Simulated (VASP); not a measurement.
# TiO2 (I4_1/amd) in VASP: a series of runs

Runs on TiO2. Level: PBE. Tasks: relaxation of shape and atoms at fixed volume.

Program: VASP 6.6.1. These are calculated values, not measurements. Logs are shortened: lines on timing, memory, paths and dates and some standing lists are left out, and cuts for length are marked.

## Step 1: The cell of the first run

The structure is tetragonal, space group I4_1/amd (No. 141). The conventional cell has a = 3.742 Å, b = 3.742 Å, c = 9.398 Å, α = 90.00°, β = 90.00°, γ = 90.00°. Within 2.5 Å of Ti (site symmetry -4m2) lie 6 O at 1.91 to 1.96 Å. Within 2.5 Å of O (site symmetry 2mm) lie 3 Ti at 1.91 to 1.96 Å and 2 O at 2.45 Å.

## Step 2: Relaxation of shape and atoms at fixed volume, PBE (10.96 Å³/atom)

Input file INCAR:

```
SYSTEM = TiO2
  ALGO = Normal
  EDIFF = 1E-6
  EDIFFG = -0.01
  ENCUT = 600
  GGA = PE
  IBRION = 2
  ISIF = 4
  ISMEAR = 0
  LASPH = .TRUE.
  LCHARG = .FALSE.
  LREAL = .FALSE.
  LWAVE = .FALSE.
  NELM = 80
  NSW = 50
  PREC = Accurate
  SIGMA = 0.02
```

Input file KPOINTS:

```
k-points
0
G
  10 10 10
  0 0 0
```

Input file POSCAR:

```
TiO2
1.0
   -1.8707919900      1.8707919900      4.6990814766
    1.8707919900     -1.8707919900      4.6990814766
    1.8707919900      1.8707919900     -4.6990814766
Ti O
2 4
Direct
    0.0000000000      0.0000000000      0.0000000000
    0.7500000000      0.2500000000      0.5000000000
    0.2090215990      0.2090215990      0.0000000000
    0.9590215990      0.4590215990      0.5000000000
    0.5409784010      0.0409784010      0.5000000000
    0.7909784010      0.7909784010      0.0000000000
```

Potentials or basis: VASP PAW PBE potentials, release 64 (Ti_sv, O).

On the command line:

```sh
$ cat potpaw_PBE.64/Ti_sv/POTCAR potpaw_PBE.64/O/POTCAR > POTCAR
$ mpirun -np 1 vasp_std > vasp.out
```

OUTCAR:

```text
SYSTEM = TiO2
   EDIFF = 1E-6
   EDIFFG = -0.01
   ENCUT = 600
   GGA = PE
   IBRION = 2
   ISIF = 4
   ISMEAR = 0
   LASPH = .TRUE.
   LREAL = .FALSE.
   NELM = 80
   NSW = 50
   PREC = Accurate

 ion  position               nearest neighbor table
   1  0.000  0.000  0.000-   4 1.91   5 1.91   5 1.91   4 1.91   3 1.96   6 1.96
   2  0.750  0.250  0.500-   3 1.91   6 1.91   6 1.91   3 1.91   4 1.96   5 1.96
   3  0.209  0.209  0.000-   2 1.91   2 1.91   1 1.96
   4  0.959  0.459  0.500-   1 1.91   1 1.91   2 1.96
   5  0.541  0.041  0.500-   1 1.91   1 1.91   2 1.96
   6  0.791  0.791  0.000-   2 1.91   2 1.91   1 1.96

  LATTYP: Found a body centered tetragonal cell.
 ALAT       =     3.7415839800
 C/A-ratio  =     2.5118139813

  Lattice vectors:

 A1 = (  -1.8707919900,   1.8707919900,   4.6990814766)
 A2 = (   1.8707919900,  -1.8707919900,   4.6990814766)
 A3 = (   1.8707919900,   1.8707919900,  -4.6990814766)

Analysis of symmetry for initial positions (statically):
=====================================================================
 Subroutine PRICEL returns:
 Original cell was already a primitive cell.

 Routine SETGRP: Setting up the symmetry group for a
 body centered tetragonal supercell.

 Subroutine GETGRP returns: Found 16 space group operations
 (whereof  8 operations were pure point group operations)
 out of a pool of 16 trial point group operations.

The static configuration has the point symmetry D_2d.
 The point group associated with its full space group is D_4h.

Analysis of symmetry for dynamics (positions and initial velocities):
=====================================================================
 Subroutine PRICEL returns:
 Original cell was already a primitive cell.

 Routine SETGRP: Setting up the symmetry group for a
 body centered tetragonal supercell.

 Subroutine GETGRP returns: Found 16 space group operations
 (whereof  8 operations were pure point group operations)
 out of a pool of 16 trial point group operations.

The dynamic configuration has the point symmetry D_2d.
 The point group associated with its full space group is D_4h.

 Subroutine INISYM returns: Found 16 space group operations
 (whereof  8 operations are pure point group operations),
 and found     1 'primitive' translations

----------------------------------------------------------------------------------------

                                     Primitive cell

  volume of cell :      65.7846

  direct lattice vectors                    reciprocal lattice vectors
[... 105 lines left out ...]
   PSTRESS=    0.0 pullay stress
   NELECT =      48.0000    total number of electrons
   NUPDOWN=      -1.0000    fix difference up-down
   EMIN   =  10.00;   EMAX   =-10.00  energy-range for DOS
   EFERMI =   0.00;   METHOD = LEGACY
   ISMEAR =     0;   SIGMA  =   0.02  broadening in eV -4-tet -1-fermi 0-gaus
   EFERMI_NEDOS =   21; number of points for ismear=-14 and -15
   IALGO  =     38    algorithm
   IMIX   =      4    mixing-type and parameters
     AMIX     =   0.40;   BMIX     =  1.00
     AMIX_MAG =   1.60;   BMIX_MAG =  1.00
  volume/ion in A,a.u.               =      10.96        73.99
  Fermi-wavevector in a.u.,A,eV,Ry     =   1.473830  2.785134 29.554214  2.172173
  Thomas-Fermi vector in A             =   2.588675
   LORBIT       =      0    0 simple, 1 ext, 2 COOP (PROOUT), +10 PAW based schemes
   GGA     = PE    functional components
   LHFCALC =     F    Hartree Fock is set to
   AEXX    =    0.0000 exact exchange contribution
   IVDW    =     0    specifies the selected vdW correction
   LEPSILON=     F    determine dielectric tensor
   LRPA    =     F    only Hartree local field effects (RPA)
 conjugate gradient relaxation of ions
 non-spin polarized calculation
 Gauss-broadening in eV      SIGMA  =   0.02
  energy-cutoff  :      600.00
  volume of cell :       65.78
 maximum number of plane-waves:      2226
 NGX is ok and might be reduce to    48

--------------------------------------- Ionic step        1  -------------------------------------------

 number of electron      47.9999998 magnetization

 Free energy of the ion-electron system (eV)
  ---------------------------------------------------
  ext. energy  EPLUGINS =         0.00000000
  ---------------------------------------------------
  free energy    TOTEN  =       -53.69405132 eV

  energy without entropy =      -53.69405132  energy(sigma->0) =      -53.69405132

------------------------ aborting loop because EDIFF is reached ----------------------------------------

  FORCE on cell =-STRESS in cart. coord.  units (eV):
  Direction    XX          YY          ZZ          XY          YZ          ZX
  --------------------------------------------------------------------------------------
  -------------------------------------------------------------------------------------
  Total        5.6117296      5.6117296      5.7283466      0.0000000     -0.0000000      0.0000000
  in kB      136.6731961    136.6731961    139.5133938      0.0000000     -0.0000000      0.0000000
  external PRESSURE =     137.6199287 kB  Pullay stress =       0.0000000 kB
[... 267 lines left out ...]
--------------------------------------- Ionic step        8  -------------------------------------------

 number of electron      48.0000001 magnetization

 Free energy of the ion-electron system (eV)
  ---------------------------------------------------
  ext. energy  EPLUGINS =         0.00000000
  ---------------------------------------------------
  free energy    TOTEN  =       -53.70711556 eV

  energy without entropy =      -53.70711556  energy(sigma->0) =      -53.70711556

 E-fermi :   3.9832     XC(G=0): -10.9391

 val. band max:        3.7702961846   @ k =   0.5000   0.5000   0.0000
 cond. band min:       5.8035267532   @ k =   0.0000   0.0000   0.0000
 fundamental gap:      2.0332305686
 Fermi energy:         3.9831913213

 k-point     1 :       0.0000    0.0000    0.0000
  band No.  band energies     occupation
      1     -52.5962      2.00000
      2     -52.5212      2.00000
      3     -29.1024      2.00000
      4     -28.8421      2.00000
      5     -28.8421      2.00000
      6     -28.7547      2.00000
[... 733 lines left out ...]
     27       7.4738      0.00000
     28       7.5688      0.00000

 [... further k-points ...]

------------------------ aborting loop because EDIFF is reached ----------------------------------------

  FORCE on cell =-STRESS in cart. coord.  units (eV):
  Direction    XX          YY          ZZ          XY          YZ          ZX
  --------------------------------------------------------------------------------------
  -------------------------------------------------------------------------------------
  Total        4.8396215      4.8396215      4.8375345      0.0000000      0.0000000      0.0000000
  in kB      117.8685687    117.8685687    117.8177406      0.0000000      0.0000000      0.0000000
  external PRESSURE =     117.8516260 kB  Pullay stress =       0.0000000 kB
[... 21 lines left out ...]
  FREE ENERGIE OF THE ION-ELECTRON SYSTEM (eV)
  ---------------------------------------------------
  free  energy   TOTEN  =       -53.7071155635 eV

  energy  without entropy=      -53.7071155635  energy(sigma->0) =      -53.70711556

 reached required accuracy - stopping structural energy minimisation
```

OSZICAR:

```text
N       E                     dE             d eps       ncg     rms          rms(c)
DAV:   1     0.728253102917E+03    0.72825E+03   -0.27200E+04  5712   0.221E+03
DAV:   2     0.618222243659E+02   -0.66643E+03   -0.64679E+03  6156   0.614E+02
[... 59 lines left out ...]
       N       E                     dE             d eps       ncg     rms          rms(c)
DAV:   1    -0.537070952382E+02   -0.37479E-05   -0.16549E-02  5760   0.803E-01    0.198E-02
DAV:   2    -0.537071191598E+02   -0.23922E-04   -0.28284E-04  6552   0.121E-01    0.151E-02
DAV:   3    -0.537071169072E+02    0.22527E-05   -0.97927E-06  6920   0.230E-02    0.102E-02
DAV:   4    -0.537071155075E+02    0.13997E-05   -0.61645E-06  5564   0.211E-02    0.172E-03
DAV:   5    -0.537071155635E+02   -0.55990E-07   -0.11701E-06  3268   0.936E-03
   8 F= -.53707116E+02 E0= -.53707116E+02  d E =-.199634E-04
```

CONTCAR:

```text
TiO2
   1.00000000000000
    -1.8850320176005988    1.8850320176005988    4.6283534440155654
     1.8850320176005988   -1.8850320176005988    4.6283534440155654
     1.8850320176005988    1.8850320176005988   -4.6283534440155654
  Ti              O
     2     4
Direct
     0.0000000000000000    0.0000000000000000    1.0000000000000000
     0.7500000000000000    0.2500000000000000    0.5000000000000000
     0.2125802631640938    0.2125802631640938    0.0000000000000000
     0.9625802631640938    0.4625802631640938    0.5000000000000000
     0.5374197368359062    0.0374197368359062    0.5000000000000000
     0.7874197368359062    0.7874197368359062    0.0000000000000000

  0.00000000E+00  0.00000000E+00  0.00000000E+00
  0.00000000E+00  0.00000000E+00  0.00000000E+00
  0.00000000E+00  0.00000000E+00  0.00000000E+00
  0.00000000E+00  0.00000000E+00  0.00000000E+00
  0.00000000E+00  0.00000000E+00  0.00000000E+00
  0.00000000E+00  0.00000000E+00  0.00000000E+00
```

It took 25 min on 1 thread of Intel Xeon Platinum 8488C (Sapphire Rapids), shared host; peak memory 0.43 GiB.

Results:

```yaml
Free_energy: -53.7071 eV
Energy_gained_by_relaxing: 2.2 meV/atom
Ionic_steps: 8
Pressure_after_relaxing: 11.8 GPa
Band_gap_on_the_k_mesh: 2.03 eV (least direct gap 2.47 eV)
```

The path:
```tsv
step	energy change (eV)	largest force (eV/Å)	pressure (GPa)	volume (Å³)
1	0.0000	0.2096	13.76	65.78
2	-0.0045	0.0261	13.16	65.78
3	-0.0045	0.0156	13.12	65.78
4	-0.0089	0.0148	12.73	65.78
5	-0.0130	0.0129	11.87	65.78
6	-0.0130	0.0125	11.85	65.78
7	-0.0130	0.0137	11.75	65.78
8	-0.0131	0.0003	11.79	65.78
```

Final structure:
```
Ti O
1.0
    -1.88503    1.88503    4.62835
     1.88503   -1.88503    4.62835
     1.88503    1.88503   -4.62835
Ti O
2 4
Direct
  0.00000 0.00000 0.00000
  0.75000 0.25000 0.50000
  0.21258 0.21258 0.00000
  0.96258 0.46258 0.50000
  0.53742 0.03742 0.50000
  0.78742 0.78742 0.00000
```

A k mesh can miss the band edges.

## Step 3: Relaxation of shape and atoms at fixed volume, PBE (11.31 Å³/atom)

This run uses another cell than the first one, of 11.31 Å³/atom.

Input file INCAR:

```
ALGO = Normal
EDIFF = 1E-7
EDIFFG = -0.01
ENCUT = 600
GGA = PE
IBRION = 2
ISIF = 4
ISMEAR = 0
LASPH = T
LCHARG = F
LREAL = F
LWAVE = F
NELM = 60
NSW = 50
PREC = Accurate
SIGMA = 0.02
```

Input file KPOINTS:

```
k-points
0
Gamma
  10 10 10
```

Input file POSCAR:

```
TiO2
1.0
   -1.8804189948      1.8804189948      4.7995287819
    1.8804189948     -1.8804189948      4.7995287819
    1.8804189948      1.8804189948     -4.7995287819
Ti O
2 4
Direct
    0.0000000000      0.0000000000      0.0000000000
    0.7500000000      0.2500000000      0.5000000000
    0.2064947467      0.2064947467      0.0000000000
    0.9564947467      0.4564947467      0.5000000000
    0.5435052533      0.0435052533      0.5000000000
    0.7935052533      0.7935052533      0.0000000000
```

Potentials or basis: VASP PAW PBE potentials, release 64 (Ti_sv, O).

On the command line:

```sh
$ cat potpaw_PBE.64/Ti_sv/POTCAR potpaw_PBE.64/O/POTCAR > POTCAR
$ mpirun -np 1 vasp_std > vasp.out
```

It took 21 min on 1 thread of Intel Xeon Platinum 8488C (Sapphire Rapids), shared host; peak memory 0.47 GiB.

The run converged. Its results:

- Free energy: -53.8276 eV
- Energy gained by relaxing: 1.5 meV/atom
- Ionic steps: 5
- Pressure after relaxing: 6.0 GPa
- Largest force after relaxing: 0.008 eV/Å
- Band gap on the k mesh: 2.09 eV (least direct gap 2.45 eV)

Forces on the atoms (eV/Å):
```
Ti   0.000  0.000  0.000
Ti   0.000  0.000  0.000
O    0.000  0.000  0.008
O    0.000  0.000  0.008
O    0.000  0.000 -0.008
O    0.000  0.000 -0.008
```

Stress tensor (GPa, compression positive):
```
6.05 0.00 0.00
0.00 6.05 0.00
0.00 0.00 5.84
```

Step by step:
| step | energy change (eV) | largest force (eV/Å) | pressure (GPa) | volume (Å³) |
| --- | --- | --- | --- | --- |
| 1 | 0.0000 | 0.1871 | 7.20 | 67.88 |
| 2 | -0.0035 | 0.0246 | 6.72 | 67.88 |
| 3 | -0.0035 | 0.0192 | 6.71 | 67.88 |
| 4 | -0.0060 | 0.0156 | 6.48 | 67.88 |
| 5 | -0.0089 | 0.0077 | 5.98 | 67.88 |

Final structure:
```
Ti O
1.0
    -1.88993    1.88993    4.75135
     1.88993   -1.88993    4.75135
     1.88993    1.88993   -4.75135
Ti O
2 4
Direct
  0.00000 0.00000 0.00000
  0.75000 0.25000 0.50000
  0.20903 0.20903 0.00000
  0.95903 0.45903 0.50000
  0.54097 0.04097 0.50000
  0.79097 0.79097 0.00000
```

Levels at points of the mesh, in eV from the valence-band top:
| k point | band 22 | band 23 | band 24 | band 25 | band 26 | band 27 |
| --- | --- | --- | --- | --- | --- | --- |
| (0.00, 0.00, 0.00) | -0.78 | -0.49 | -0.49 | 2.09 | 2.83 | 3.94 |
| (0.50, 0.00, 0.00) | -0.97 | -0.87 | -0.65 | 3.23 | 3.52 | 3.55 |
| (0.50, 0.50, 0.00) | -2.10 | -0.03 | -0.03 | 3.35 | 3.35 | 3.82 |
| (0.50, 0.50, 0.50) | -1.29 | -0.14 | -0.14 | 2.45 | 2.45 | 3.75 |

A k mesh can miss the band edges.

(Continued in part 2 of 2.)
